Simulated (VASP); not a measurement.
# Li (a cell with a defect) in VASP: single point with PBE+D3(BJ)

Aim: the single point of Li (a cell with a defect) with PBE+D3(BJ).

Program: VASP 6.6.1. These are calculated values, not measurements. Logs are shortened: lines on timing, memory, paths and dates and some standing lists are left out, and cuts for length are marked.

### Step 1. The cell of the first run

The cell holds a defect, 17 atoms: a = 6.980 Å, b = 6.980 Å, c = 6.980 Å, α = 90.00°, β = 90.00°, γ = 90.00°.

### Step 2. Single point, PBE+D3(BJ)

INCAR

```
SYSTEM = Li
ALGO = Normal
EDIFF = 1E-7
ENCUT = 520
GGA = PE
ISIF = 2
ISMEAR = 0
IVDW = 12
LASPH = .TRUE.
LCHARG = .TRUE.
LELF = .TRUE.
LREAL = Auto
LVHAR = .TRUE.
LWAVE = .FALSE.
NBANDS = 40
NELM = 100
PREC = Accurate
SIGMA = 0.05
```

KPOINTS

```
k-points
0
G
  3 3 3
  0 0 0
```

POSCAR

```
Li
1.0
    6.9800000000      0.0000000000      0.0000000000
    0.0000000000      6.9800000000      0.0000000000
    0.0000000000      0.0000000000      6.9800000000
Li
17
Direct
    0.0035789398     -0.0449342407      0.0128300860
    0.4513606017      0.0018734957      0.0276299427
   -0.0738538682      0.5386448424     -0.0805819484
    0.0061381089     -0.0066885387      0.4677262178
    0.3562702006      0.2983468481      0.3738740688
    0.4890065903      0.4860280802     -0.0153670487
    0.4825414040     -0.0435679083      0.4781767908
    0.7337154728      0.2335800860      0.2390553009
   -0.0231981375      0.4920938395      0.5001266476
    0.2410670487      0.6959087393      0.2465117479
    0.2332207736      0.2275756447      0.7454287966
    0.5595339542      0.5337378223      0.5618001433
    0.7332465616      0.7207170487      0.2368535817
    0.7401984241      0.2173176218      0.7486422636
    0.2403977077      0.7305090258      0.7393002865
    0.7243780802      0.8210465616      0.7600633238
    0.1106001433      0.3051830946      0.1248786533
```

Potentials or basis: VASP PAW PBE potentials, release 64 (Li_sv).

The run is started by

```bash
> cat potpaw_PBE.64/Li_sv/POTCAR > POTCAR
> mpirun -np 1 vasp_std > vasp.out
```

OUTCAR:

```text
SYSTEM = Li
   EDIFF = 1E-7
   ENCUT = 520
   GGA = PE
   ISIF = 2
   ISMEAR = 0
   IVDW = 12
   LASPH = .TRUE.
   LREAL = Auto
   NELM = 100
   PREC = Accurate
 IVDW          = 12

 ion  position               nearest neighbor table
   1  0.004  0.955  0.013-
   2  0.451  0.002  0.028-
   3  0.926  0.539  0.919-  17 2.52
   4  0.006  0.993  0.468-
   5  0.356  0.298  0.374-  17 2.44  12 2.54
   6  0.489  0.486  0.985-
   7  0.483  0.956  0.478-
   8  0.734  0.234  0.239-
   9  0.977  0.492  0.500-
  10  0.241  0.696  0.247-
  11  0.233  0.228  0.745-
  12  0.560  0.534  0.562-   5 2.54
  13  0.733  0.721  0.237-
  14  0.740  0.217  0.749-
  15  0.240  0.731  0.739-
  16  0.724  0.821  0.760-
  17  0.111  0.305  0.125-   5 2.44   3 2.52

  LATTYP: Found a simple cubic cell.
 ALAT       =     6.9800000000

  Lattice vectors:

 A1 = (   6.9800000000,   0.0000000000,   0.0000000000)
 A2 = (   0.0000000000,   6.9800000000,   0.0000000000)
 A3 = (   0.0000000000,   0.0000000000,   6.9800000000)

Analysis of symmetry for initial positions (statically):
=====================================================================
 Subroutine PRICEL returns:
 Original cell was already a primitive cell.

 Routine SETGRP: Setting up the symmetry group for a
 simple cubic supercell.

 Subroutine GETGRP returns: Found  1 space group operations
 (whereof  1 operations were pure point group operations)
 out of a pool of 48 trial point group operations.

The static configuration has the point symmetry C_1 .

Analysis of symmetry for dynamics (positions and initial velocities):
=====================================================================
 Subroutine PRICEL returns:
 Original cell was already a primitive cell.

 Routine SETGRP: Setting up the symmetry group for a
 simple cubic supercell.

 Subroutine GETGRP returns: Found  1 space group operations
 (whereof  1 operations were pure point group operations)
 out of a pool of 48 trial point group operations.

The dynamic configuration has the point symmetry C_1 .

 Subroutine INISYM returns: Found  1 space group operations
 (whereof  1 operations are pure point group operations),
[... 114 lines left out ...]
   NELM   =    100;   NELMIN=  2; NELMDL= -5     # of ELM steps
   EDIFF  = 0.1E-06   stopping-criterion for ELM
   LREAL  =      T    real-space projection
   EDIFFG = 0.1E-05   stopping-criterion for IOM
   NSW    =      0    number of steps for IOM
   IBRION =     -1    ionic relax: 0-MD 1-quasi-New 2-CG
   NFREE  =      0    steps in history (QN), initial steepest desc. (CG)
   ISIF   =      2    stress and relaxation
   ISYM   =      2    0-nonsym 1-usesym 2-fastsym
   POTIM  = 0.5000    time-step for ionic-motion
   TEBEG  =    0.0;   TEEND  =   0.0 temperature during run
   PSTRESS=    0.0 pullay stress
   NELECT =      51.0000    total number of electrons
   NUPDOWN=      -1.0000    fix difference up-down
   EMIN   =  10.00;   EMAX   =-10.00  energy-range for DOS
   EFERMI =   0.00;   METHOD = LEGACY
   ISMEAR =     0;   SIGMA  =   0.05  broadening in eV -4-tet -1-fermi 0-gaus
   EFERMI_NEDOS =   21; number of points for ismear=-14 and -15
   IALGO  =     38    algorithm
   IMIX   =      4    mixing-type and parameters
     AMIX     =   0.40;   BMIX     =  1.00
     AMIX_MAG =   1.60;   BMIX_MAG =  1.00
  volume/ion in A,a.u.               =      20.00       134.99
  Fermi-wavevector in a.u.,A,eV,Ry     =   0.869780  1.643646 10.293044  0.756517
  Thomas-Fermi vector in A             =   1.988651
   LORBIT       =      0    0 simple, 1 ext, 2 COOP (PROOUT), +10 PAW based schemes
   GGA     = PE    functional components
   LHFCALC =     F    Hartree Fock is set to
   AEXX    =    0.0000 exact exchange contribution
   IVDW    =    12    specifies the selected vdW correction
   LEPSILON=     F    determine dielectric tensor
   LRPA    =     F    only Hartree local field effects (RPA)
 non-spin polarized calculation
 Gauss-broadening in eV      SIGMA  =   0.05
  energy-cutoff  :      520.00
  volume of cell :      340.07
 maximum number of plane-waves:      9180
 NGX is ok and might be reduce to    54

 number of electron      51.0000001 magnetization

 Free energy of the ion-electron system (eV)
  ---------------------------------------------------
  ext. energy  EPLUGINS =         0.00000000
  ---------------------------------------------------
  free energy    TOTEN  =       -31.75785126 eV

  energy without entropy =      -31.74830639  energy(sigma->0) =      -31.75307883

 E-fermi :   0.6253     XC(G=0):  -7.0715

 val. band max:        0.5683810818   @ k =   0.3333   0.0000   0.3333
 cond. band min:       0.6386135699   @ k =   0.3333   0.0000   0.3333
 fundamental gap:      0.0702324881
 Fermi energy:         0.6253435214

 k-point     1 :       0.0000    0.0000    0.0000
  band No.  band energies     occupation
      1     -45.9974      2.00000
      2     -45.9652      2.00000
      3     -45.9638      2.00000
      4     -45.9217      2.00000
      5     -45.9136      2.00000
      6     -45.9081      2.00000
[... 549 lines left out ...]
     36       3.7492      0.00000
     37       3.9190      0.00000
 [bands above 37 left out]

------------------------ aborting loop because EDIFF is reached ----------------------------------------

 Edisp (eV)   -2.91829

 E8    (eV) :    -1.2173

  FORCE on cell =-STRESS in cart. coord.  units (eV):
  Direction    XX          YY          ZZ          XY          YZ          ZX
  --------------------------------------------------------------------------------------
  -------------------------------------------------------------------------------------
  Total      -2.91414    -1.94182    -2.58779     0.08035    -0.25774     0.54947
  in kB     -13.72951    -9.14857   -12.19194     0.37857    -1.21429     2.58874
  external pressure =      -11.69 kB  Pullay stress =        0.00 kB

 VOLUME and BASIS-vectors are now :
 -----------------------------------------------------------------------------
  energy-cutoff  :      520.00
  volume of cell :      340.07
      direct lattice vectors                 reciprocal lattice vectors
     6.980000000  0.000000000  0.000000000     0.143266476  0.000000000  0.000000000
     0.000000000  6.980000000  0.000000000     0.000000000  0.143266476  0.000000000
     0.000000000  0.000000000  6.980000000     0.000000000  0.000000000  0.143266476

 POSITION                                       TOTAL-FORCE (eV/Angst)
 -----------------------------------------------------------------------------------
      0.02498      6.66636      0.08955        -0.010026      0.008301     -0.005608
      3.15050      0.01308      0.19286         0.005773     -0.001024     -0.005706
      6.46450      3.75974      6.41754        -0.002796     -0.002476      0.005285
      0.04284      6.93331      3.26473        -0.003063     -0.002620      0.003883
      2.48677      2.08246      2.60964        -0.003450     -0.011581     -0.003606
      3.41327      3.39248      6.87274         0.003681     -0.003969     -0.000813
[... 9 lines left out ...]
      5.05616      5.73090      5.30524         0.008835     -0.013585     -0.003033
      0.77199      2.13018      0.87165        -0.009031     -0.018726     -0.000148
 -----------------------------------------------------------------------------------
    total drift:                               -0.008627     -0.001591      0.001315

  FREE ENERGIE OF THE ION-ELECTRON SYSTEM (eV)
  ---------------------------------------------------
  free  energy   TOTEN  =       -34.6761409715 eV

  energy  without entropy=      -34.6665961091  energy(sigma->0) =      -34.67136854
```

Wall time 14 min (1 thread of AMD EPYC, shared host); peak memory 0.37 GiB.

Results:

```yaml
Free_energy: -34.6761 eV
Largest_force: 0.021 eV/Å
Band_gap_on_the_k_mesh: zero (an odd number of electrons rules out a gap without spin polarisation)
Dispersion_energy_per_atom: -0.172 eV
```

Forces in eV/Å, atoms in the order of the input:
```
Li  -0.010  0.008 -0.006
Li   0.006 -0.001 -0.006
Li  -0.003 -0.002  0.005
Li  -0.003 -0.003  0.004
Li  -0.003 -0.012 -0.004
Li   0.004 -0.004 -0.001
Li  -0.005  0.007  0.004
Li   0.002  0.004  0.005
Li   0.010  0.004  0.001
Li   0.008  0.017  0.001
Li  -0.004 -0.004 -0.005
Li  -0.008  0.001 -0.005
Li   0.004  0.005  0.003
Li   0.000  0.010 -0.002
Li   0.002  0.001  0.007
Li   0.009 -0.014 -0.003
Li  -0.009 -0.019  0.000
```

Levels at points of the mesh, in eV from the Fermi level:
```csv
k point,band 21,band 22,band 23,band 24,band 25,band 26,band 27,band 28,band 29,band 30
"(0.00, 0.00, 0.00)",-1.25,-1.19,-1.19,-1.16,0.05,0.20,0.22,0.32,0.40,0.46
```

Caveat: the cutoff is under 1.25 times the usual one of these potentials, so pressure, stress and relaxed cells hold a basis-set (Pulay) error.

The gap in the log of VASP goes by the Fermi energy; the results here count the filled bands.